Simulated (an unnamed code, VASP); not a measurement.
**Two plane-wave programs on CoSi2**

INCAR

```
SYSTEM = CoSi2
  ALGO = Normal
  EDIFF = 1E-6
  ENCUT = 520
  GGA = PE
  ISIF = 2
  ISMEAR = 0
  LASPH = .TRUE.
  LCHARG = .FALSE.
  LREAL = .FALSE.
  LWAVE = .FALSE.
  NBANDS = 16
  NELM = 60
  PREC = Accurate
  SIGMA = 0.15
```

KPOINTS

```
k-points
0
G
  16 16 16
  0 0 0
```

The input POSCAR:

```
CoSi2
1.0
    0.0000000000      2.6129405832      2.7469375362
    2.6129405832      0.0000000000      2.7469375362
    2.6129405832      2.6129405832      0.0000000000
Co Si
1 2
Direct
    0.0000000000      0.0000000000      0.0000000000
    0.2500000000      0.2500000000      0.2500000000
    0.7500000000      0.7500000000      0.7500000000
```

Input for the unnamed code:

```yaml
crystal:
  lattice:
    - [0.0, 2.6129405832, 2.7469375362]
    - [2.6129405832, 0.0, 2.7469375362]
    - [2.6129405832, 2.6129405832, 0.0]
  atoms:
    - { symbol: Co, position: [0.0, 0.0, 0.0] }
    - { symbol: Si, position: [0.25, 0.25, 0.25] }
    - { symbol: Si, position: [0.75, 0.75, 0.75] }
basis:
  ecutwfc: 420
kpoints:
  mp_grid: { grid: [16, 16, 16] }
hamiltonian:
  xc: pbe
scf:
  occupations: { method: gaussian, width: 0.15 }
output:
  forces: true
  stress: true
  eigenvalues: true
```

Change from the starting cell: strain -0.025 along x and y, +0.025 along z, atoms carried along.

Alike in both runs: task single point; functional PBE; k mesh 16 × 16 × 16; occupations gaussian, width 0.15 eV; no spin polarisation.

```csv
,VASP,unnamed code
version,VASP 6.6.1,unnamed code
potentials or method,"VASP PAW PBE potentials, release 64 (Co, Si)","scalar-relativistic, plane waves, PAW"
plane-wave cutoff (eV),520,420
valence electrons in the cell,17,25
```

|  | VASP | unnamed code | unnamed code less VASP |
| --- | --- | --- | --- |
| gap on the k mesh at the Fermi level (eV) | none | none | - |
| pressure (GPa) | 4.8 | 5.1 | +0.25 |
| traceless stress, the component that is largest in VASP (GPa) | -2.88 | -2.90 | -0.013 |

A gap of «none» marks a metal or a gap that the smearing closes. The functional is the same, so the differences come from potentials, cutoffs and numerics. VASP's potentials hold 17 valence electrons a cell and the unnamed code's 25, so a difference there can come from the potentials and not from the codes.

Run times:

- unnamed code: 14 s of wall time on 2 threads of an Intel Xeon at 2.5 GHz (Skylake/Cascade Lake), started by `dft run input.yaml --threads 2 --pin off --max-ram 5120MiB --backend cpu --events-out ev --progress --plain --runs-dir out`.

Each run was timed once on a shared host, so it is rough. A time includes anything else that the run computed. The unnamed code was a development build. These times show the scale of the cost.
